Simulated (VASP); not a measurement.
# Rh in VASP: single point with PBE

Aim: the single point of Rh with PBE.

All numbers are computed with VASP 6.6.1; they aren't measurements. Logs are shortened: lines on timing, memory, paths and dates and some standing lists are left out, and cuts for length are marked.

## 1. The cell of the first run

The cell holds a slab with vacuum, 16 atoms: a = 5.378 Å, b = 5.378 Å, c = 27.127 Å, α = 90.00°, β = 90.00°, γ = 120.00°.

## 2. Single point, PBE

File INCAR:

```
SYSTEM = Rh
PREC = Accurate ; ENCUT = 520
EDIFF = 1E-7 ; ISMEAR = 0
SIGMA = 0.1 ; LREAL = Auto
LASPH = .TRUE. ; NELM = 100
ALGO = Fast ; ISIF = 2
LWAVE = .FALSE. ; LCHARG = .TRUE.
LDIPOL = .TRUE. ; IDIPOL = 3
DIPOL = 0.5 0.5 0.453 ; GGA = PE
LELF = .TRUE. ; LVHAR = .TRUE.
LVACPOTAV = .TRUE. ; NBANDS = 134
```

File KPOINTS:

```
regular mesh
0
G
  6 6 1
  0 0 0
```

File POSCAR:

```
Rh
1.0
    5.3783956000      0.0000000000      0.0000000000
   -2.6891978000      4.6578272200      0.0000000000
    0.0000000000      0.0000000000     27.1271624224
Rh
16
Direct
    0.3333333350      0.1666666650      0.3317707860
    0.3333333350      0.6666666651      0.3317707860
    0.8333333349      0.1666666650      0.3317707860
    0.8333333349      0.6666666650      0.3317707860
    0.1666666650      0.3333333350      0.4127125689
    0.1666666650      0.8333333351      0.4127125689
    0.6666666649      0.3333333350      0.4127125689
    0.6666666650      0.8333333351      0.4127125689
    0.0006903101      0.0002978814      0.4932739974
    0.0000487476      0.4999512525      0.4937657505
    0.4997128725      0.0002871274      0.4932698381
    0.4997021186      0.4993096899      0.4932739974
    0.3333700658      0.1666299342      0.5746285585
    0.3286762056      0.6642835464      0.5738685701
    0.8357164535      0.1713237943      0.5738685701
    0.8357133052      0.6642866948      0.5738831471
```

Potentials or basis: VASP PAW PBE potentials, release 64 (Rh_pv).

Launch:

```
cat potpaw_PBE.64/Rh_pv/POTCAR > POTCAR
mpirun -np 1 vasp_std > vasp.out
```

OUTCAR:

```text
SYSTEM = Rh
   PREC = Accurate
   ENCUT = 520
   EDIFF = 1E-7
   ISMEAR = 0
   LREAL = Auto
   LASPH = .TRUE.
   NELM = 100
   ISIF = 2
   GGA = PE

 ion  position               nearest neighbor table
   1  0.333  0.167  0.332-   2 2.69   4 2.69   3 2.69   4 2.69   2 2.69   3 2.69   6 2.69   7 2.69
                             5 2.69
   2  0.333  0.667  0.332-   1 2.69   3 2.69   4 2.69   1 2.69   3 2.69   4 2.69   8 2.69   5 2.69
                             6 2.69
   3  0.833  0.167  0.332-   2 2.69   1 2.69   4 2.69   4 2.69   2 2.69   1 2.69   8 2.69   5 2.69
                             7 2.69
   4  0.833  0.667  0.332-   1 2.69   3 2.69   3 2.69   2 2.69   1 2.69   2 2.69   7 2.69   6 2.69
                             8 2.69
   5  0.167  0.333  0.413-   9 2.68  12 2.68   6 2.69   8 2.69   7 2.69   8 2.69   6 2.69   7 2.69
                             2 2.69   3 2.69   1 2.69  10 2.69
   6  0.167  0.833  0.413-   9 2.68  11 2.68   5 2.69   7 2.69   8 2.69   8 2.69   5 2.69   7 2.69
                             1 2.69   4 2.69   2 2.69  10 2.69
   7  0.667  0.333  0.413-  12 2.68  11 2.68   6 2.69   8 2.69   5 2.69   8 2.69   6 2.69   5 2.69
                             1 2.69   4 2.69   3 2.69  10 2.69
   8  0.667  0.833  0.413-  11 2.68   9 2.68  12 2.68   7 2.69   5 2.69   7 2.69   5 2.69   6 2.69
                             6 2.69   3 2.69   2 2.69   4 2.69
   9  0.001  0.000  0.493-   6 2.68   5 2.68   8 2.68  12 2.68  11 2.68  15 2.69  10 2.69  16 2.69
                            10 2.69  11 2.69  12 2.69  13 2.70
  10  0.000  0.500  0.494-  14 2.66  15 2.66  16 2.66   9 2.69  12 2.69  11 2.69  11 2.69   9 2.69
                            12 2.69   5 2.69   6 2.69   7 2.69
  11  0.500  0.000  0.493-   6 2.68   7 2.68   8 2.68  12 2.68   9 2.68  14 2.69  15 2.69  10 2.69
                            10 2.69  12 2.69   9 2.69  13 2.70
  12  0.500  0.499  0.493-   7 2.68   5 2.68   8 2.68   9 2.68  11 2.68  14 2.69  10 2.69  16 2.69
                            10 2.69  11 2.69   9 2.69  13 2.70
  13  0.333  0.167  0.575-  16 2.69  16 2.69  14 2.69  15 2.69  14 2.69  15 2.69  12 2.70   9 2.70
                            11 2.70
  14  0.329  0.664  0.574-  15 2.65  16 2.65  10 2.66  12 2.69  11 2.69  13 2.69  13 2.69  16 2.73
                            15 2.73
  15  0.836  0.171  0.574-  14 2.65  16 2.65  10 2.66   9 2.69  11 2.69  13 2.69  13 2.69  16 2.73
                            14 2.73
  16  0.836  0.664  0.574-  15 2.65  14 2.65  10 2.66   9 2.69  12 2.69  13 2.69  13 2.69  15 2.73
                            14 2.73

  LATTYP: Found a hexagonal cell.
 ALAT       =     5.3783956000
 C/A-ratio  =     5.0437276169

  Lattice vectors:

 A1 = (   5.3783956000,   0.0000000000,   0.0000000000)
 A2 = (  -2.6891978000,   4.6578272200,   0.0000000000)
 A3 = (   0.0000000000,   0.0000000000,  27.1271624224)

Analysis of symmetry for initial positions (statically):
=====================================================================
 Subroutine PRICEL returns:
 Original cell was already a primitive cell.

 Routine SETGRP: Setting up the symmetry group for a
 hexagonal supercell.

 Subroutine GETGRP returns: Found  2 space group operations
 (whereof  1 operations were pure point group operations)
 out of a pool of 24 trial point group operations.

The static configuration has the point symmetry C_1 .
 The point group associated with its full space group is C_1h.

Analysis of symmetry for dynamics (positions and initial velocities):
=====================================================================
 Subroutine PRICEL returns:
 Original cell was already a primitive cell.

 Routine SETGRP: Setting up the symmetry group for a
 hexagonal supercell.

 Subroutine GETGRP returns: Found  2 space group operations
 (whereof  1 operations were pure point group operations)
 out of a pool of 24 trial point group operations.

The dynamic configuration has the point symmetry C_1 .
 The point group associated with its full space group is C_1h.

 Subroutine INISYM returns: Found  2 space group operations
 (whereof  1 operations are pure point group operations),
 and found     1 'primitive' translations

----------------------------------------------------------------------------------------

                                     Primitive cell

  volume of cell :     679.5798

  direct lattice vectors                    reciprocal lattice vectors
     5.378395600  0.000000000  0.000000000     0.185929053  0.107346189  0.000000000
    -2.689197800  4.657827220  0.000000000     0.000000000  0.214692378  0.000000000
     0.000000000  0.000000000 27.127162422     0.000000000  0.000000000  0.036863421

  length of vectors
     5.378395600  5.378395599 27.127162422     0.214692377  0.214692378  0.036863421

  position of ions in fractional coordinates (direct lattice)
     0.333333335  0.166666665  0.331770786
     0.333333335  0.666666665  0.331770786
     0.833333335  0.166666665  0.331770786
     0.833333335  0.666666665  0.331770786
     0.166666665  0.333333335  0.412712569
     0.166666665  0.833333335  0.412712569
[... 8 lines left out ...]
     0.835716453  0.171323794  0.573868570
     0.835713305  0.664286695  0.573883147

  ion indices of the primitive-cell ions
   primitive index   ion index
                 1           1
                 2           2
                 3           3
                 4           4
                 5           5
                 6           6
[... 8 lines left out ...]
                15          15
                16          16

----------------------------------------------------------------------------------------

 KPOINTS: regular mesh

Automatic generation of k-mesh.
 Grid dimensions read from file:
 generate k-points for:    6    6    1

 Generating k-lattice:

  Cartesian coordinates                     Fractional coordinates (reciprocal lattice)
     0.030988175  0.017891031  0.000000000     0.166666667  0.000000000  0.000000000
     0.000000000  0.035782063  0.000000000     0.000000000  0.166666667  0.000000000
     0.000000000  0.000000000  0.036863421     0.000000000  0.000000000  1.000000000

  Length of vectors
     0.035782063  0.035782063  0.036863421

  Shift w.r.t. Gamma in fractional coordinates (k-lattice)
     0.000000000  0.000000000  0.000000000

 Subroutine IBZKPT returns following result:
 ===========================================

 Found     13 irreducible k-points:

 Following reciprocal coordinates:
            Coordinates               Weight
  0.000000  0.000000  0.000000      1.000000
  0.166667  0.000000  0.000000      4.000000
 -0.166667  0.166667  0.000000      2.000000
  0.333333  0.000000  0.000000      4.000000
 -0.333333  0.333333  0.000000      2.000000
  0.500000  0.000000  0.000000      2.000000
  0.500000  0.500000  0.000000      1.000000
  0.166667  0.166667  0.000000      2.000000
 -0.166667  0.333333  0.000000      4.000000
  0.333333  0.166667  0.000000      4.000000
 -0.166667  0.500000  0.000000      4.000000
  0.500000  0.333333  0.000000      4.000000
  0.333333  0.333333  0.000000      2.000000
   k-points           NKPTS =     13   k-points in BZ     NKDIM =     13   number of bands    NBANDS=    134
   number of dos      NEDOS =    301   number of ions     NIONS =     16
   total plane-waves  NPLWV = 336000
   dimension x,y,z NGX =    40 NGY =   40 NGZ =  210
   dimension x,y,z NGXF=    80 NGYF=   80 NGZF=  420
   ions per type =              16
   NGX,Y,Z   is equivalent  to a cutoff of  12.36, 12.36, 12.87 a.u.
   NGXF,Y,Z  is equivalent  to a cutoff of  24.73, 24.73, 25.74 a.u.
 SYSTEM =  Rh
   PREC   = accura    normal or accurate (medium, high low for compatibility)
   ISTART =      0    job   : 0-new  1-cont  2-samecut
   ICHARG =      2    charge: 1-file 2-atom 10-const
   ISPIN  =      1    spin polarized calculation?
   LNONCOLLINEAR =      F non collinear calculations
   LSORBIT =      F    spin-orbit coupling
   LASPH  =      T    aspherical Exc in radial PAW
   ENCUT  =  520.0 eV  38.22 Ry    6.18 a.u.  10.00 10.00 50.44*2*pi/ulx,y,z
   NELM   =    100;   NELMIN=  2; NELMDL= -5     # of ELM steps
   EDIFF  = 0.1E-06   stopping-criterion for ELM
   LREAL  =      T    real-space projection
   EDIFFG = 0.1E-05   stopping-criterion for IOM
   NSW    =      0    number of steps for IOM
   IBRION =     -1    ionic relax: 0-MD 1-quasi-New 2-CG
   NFREE  =      0    steps in history (QN), initial steepest desc. (CG)
   ISIF   =      2    stress and relaxation
   ISYM   =      2    0-nonsym 1-usesym 2-fastsym
   POTIM  = 0.5000    time-step for ionic-motion
   TEBEG  =    0.0;   TEEND  =   0.0 temperature during run
   PSTRESS=    0.0 pullay stress
   NELECT =     240.0000    total number of electrons
   NUPDOWN=      -1.0000    fix difference up-down
   EMIN   =  10.00;   EMAX   =-10.00  energy-range for DOS
   EFERMI =   0.00;   METHOD = LEGACY
   ISMEAR =     0;   SIGMA  =   0.10  broadening in eV -4-tet -1-fermi 0-gaus
   EFERMI_NEDOS =   21; number of points for ismear=-14 and -15
   IALGO  =     68    algorithm
   IMIX   =      4    mixing-type and parameters
     AMIX     =   0.40;   BMIX     =  1.00
     AMIX_MAG =   1.60;   BMIX_MAG =  1.00
  volume/ion in A,a.u.               =      42.47       286.63
  Fermi-wavevector in a.u.,A,eV,Ry     =   1.157173  2.186741 18.218883  1.339050
  Thomas-Fermi vector in A             =   2.293787
   LORBIT       =      0    0 simple, 1 ext, 2 COOP (PROOUT), +10 PAW based schemes
   GGA     = PE    functional components
   LHFCALC =     F    Hartree Fock is set to
   AEXX    =    0.0000 exact exchange contribution
   IVDW    =     0    specifies the selected vdW correction
   LEPSILON=     F    determine dielectric tensor
   LRPA    =     F    only Hartree local field effects (RPA)
 non-spin polarized calculation
 RMM-DIIS sequential band-by-band and
 Gauss-broadening in eV      SIGMA  =   0.10
  energy-cutoff  :      520.00
  volume of cell :      679.58
 maximum number of plane-waves:     18384
   NGX = 21   NGY = 21   NGZ =101

 dipolmoment           0.000000      0.000000      0.000285 electrons x Angstroem

 number of electron     239.9999992 magnetization

 dipolmoment           0.000000      0.000000     -0.000531 electrons x Angstroem

 Free energy of the ion-electron system (eV)
  ---------------------------------------------------
  ext. energy  EPLUGINS =         0.00000000
  ---------------------------------------------------
  free energy    TOTEN  =      -109.84073996 eV

  energy without entropy =     -109.72005068  energy(sigma->0) =     -109.78039532

 E-fermi :   0.3874     XC(G=0):  -5.2427

 val. band max:        0.3728228157   @ k =   0.0000   0.0000   0.0000
 cond. band min:       0.3877541296   @ k =   0.1667   0.1667   0.0000
 fundamental gap:      0.0149313139
 Fermi energy:         0.3873996359

 k-point     1 :       0.0000    0.0000    0.0000
  band No.  band energies     occupation
      1     -46.7488      2.00000
      2     -46.7488      2.00000
      3     -46.7413      2.00000
      4     -46.7099      2.00000
      5     -46.7099      2.00000
      6     -46.7039      2.00000
[... 124 lines left out ...]
    131       1.4521      0.00000
    132       1.4546      0.00000

 k-point     2 :       0.1667    0.0000    0.0000
  band No.  band energies     occupation
      1     -46.7286      2.00000
      2     -46.7241      2.00000
      3     -46.7101      2.00000
      4     -46.6913      2.00000
      5     -46.6889      2.00000
      6     -46.6871      2.00000
[... 1609 lines left out ...]
    131       0.6486      0.00022
    132       0.6794      0.00004
 [bands above 132 left out]

------------------------ aborting loop because EDIFF is reached ----------------------------------------

  FORCE on cell =-STRESS in cart. coord.  units (eV):
  Direction    XX          YY          ZZ          XY          YZ          ZX
  --------------------------------------------------------------------------------------
  -------------------------------------------------------------------------------------
  Total       -3.0863513     -3.0885752     -1.4111287     -0.0019260      0.0041118     -0.0071221
  in kB       -7.2763813     -7.2816244     -3.3268768     -0.0045407      0.0096939     -0.0167910
  external PRESSURE =      -5.9616275 kB  Pullay stress =       0.0000000 kB

 VOLUME and BASIS-vectors are now :
 -----------------------------------------------------------------------------
  energy-cutoff  :      520.00
  volume of cell :      679.58
      direct lattice vectors                 reciprocal lattice vectors
     5.378395600  0.000000000  0.000000000     0.185929053  0.107346189  0.000000000
    -2.689197800  4.657827220  0.000000000     0.000000000  0.214692378  0.000000000
     0.000000000  0.000000000 27.127162422     0.000000000  0.000000000  0.036863421

 POSITION                                       TOTAL-FORCE (eV/Angst)
 -----------------------------------------------------------------------------------
      1.34460      0.77630      9.00000        -0.000009      0.000005      0.057867
      0.00000      3.10522      9.00000        -0.001631     -0.001044      0.071647
      4.03380      0.77630      9.00000         0.000088      0.001935      0.071647
      2.68920      3.10522      9.00000         0.001741     -0.001005      0.071656
     -0.00000      1.55261     11.19572        -0.013957      0.008058      0.001761
     -1.34460      3.88152     11.19572         0.000602     -0.017781      0.001928
[... 8 lines left out ...]
      4.03409      0.79800     15.56743        -0.000108     -0.320644      0.038392
      2.70840      3.09413     15.56782        -0.277045      0.159952      0.035101
 -----------------------------------------------------------------------------------
    total drift:                               -0.000458      0.000266      0.005755

  FREE ENERGIE OF THE ION-ELECTRON SYSTEM (eV)
  ---------------------------------------------------
  free  energy   TOTEN  =      -109.8407399571 eV

  energy  without entropy=     -109.7200506820  energy(sigma->0) =     -109.78039532

 vacuum level on the upper side and lower side of the slab         5.535         5.539
```

Wall time 2.5 h (1 thread of Oxide Virtual Turin-like, shared host); peak memory 1.1 GiB.

What came out:

```
Free energy            : -109.8407 eV
Largest force          : 0.323 eV/Å
Band gap on the k mesh : zero (bands 120 and 121 overlap by 0.98 eV)
```

Forces in eV/Å, atoms in the order of the input:
```
Rh   0.000  0.000  0.058
Rh  -0.002 -0.001  0.072
Rh   0.000  0.002  0.072
Rh   0.002 -0.001  0.072
Rh  -0.014  0.008  0.002
Rh   0.001 -0.018  0.002
Rh   0.016  0.008  0.002
Rh   0.001 -0.001  0.014
Rh  -0.055 -0.032  0.012
Rh  -0.003  0.002 -0.306
Rh   0.053 -0.031  0.012
Rh   0.001  0.063  0.012
Rh   0.000  0.000 -0.134
Rh   0.278  0.160  0.038
Rh   0.000 -0.321  0.038
Rh  -0.277  0.160  0.035
```

Levels at points of the mesh, in eV from the Fermi level:
| k point | band 120 | band 121 | band 122 | band 123 | band 124 | band 125 |
| --- | --- | --- | --- | --- | --- | --- |
| (0.00, 0.00, 0.00) | 0.44 | 0.55 | 0.55 | 0.55 | 0.72 | 0.72 |
| (0.50, 0.00, 0.00) | -0.65 | -0.54 | -0.51 | -0.05 | -0.04 | 0.12 |
| (0.50, 0.50, 0.00) | -0.65 | -0.54 | -0.51 | -0.05 | -0.04 | 0.12 |
